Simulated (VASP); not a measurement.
Write the native input for VASP 6.6.1 that does the following.

```yaml
Task: single point
Functional: LDA
Potentials_or_basis: VASP PAW LDA potentials, release 64 (Ca_sv, Se)
Cutoff: 520 eV
k_mesh: 6 × 6 × 6
Occupations: gaussian, width 0.05 eV
Spin: no spin polarisation
Dipole_correction: no
Further_INCAR_settings: ALGO = Normal; EDIFF = 1e-06; NBANDS = 15
```

The structure of CaSe lies in POSCAR:

```
CaSe
1.0
    0.0000000000      3.3000000000      3.3000000000
    3.3000000000      0.0000000000      3.3000000000
    3.3000000000      3.3000000000      0.0000000000
Ca Se
1 1
Direct
    0.0000000000      0.0000000000      0.0000000000
    0.7828039926      0.7390653358      0.7390653358
```

This cell differs from its parent crystal: all Se atoms moved -0.125 Å, as atom 2 towards its neighbour atom 1 (Ca) at 2.858 Å.

These files were run (other wordings do the same):

INCAR

```
SYSTEM = CaSe
ALGO = Normal ; EDIFF = 1E-6
ENCUT = 520 ; ISIF = 2
ISMEAR = 0 ; LASPH = .True.
LCHARG = .False. ; LREAL = .False.
LWAVE = .False. ; NBANDS = 15
NELM = 100 ; PREC = Accurate
SIGMA = 0.05
```

KPOINTS

```
k-points
0
Gamma
  6 6 6
  0 0 0
```

Potentials or basis: VASP PAW LDA potentials, release 64 (Ca_sv, Se).

Command:

```sh
$ cat potpaw_LDA.64/Ca_sv/POTCAR potpaw_LDA.64/Se/POTCAR > POTCAR
$ mpirun -np 1 vasp_std > vasp.out
```

It gave:

* Pressure: -2.4 GPa
* Largest force: 0.351 eV/Å
* Band gap on the k mesh: 2.85 eV, indirect (least direct gap 2.87 eV)

Caveat: the cell differs from its parent crystal (all Se atoms moved -0.125 Å, as atom 2 towards its neighbour atom 1 (Ca) at 2.858 Å).

It took 29 s on 1 thread of Intel Xeon 6975P-C, with other jobs on the host, peak memory 0.19 GiB.
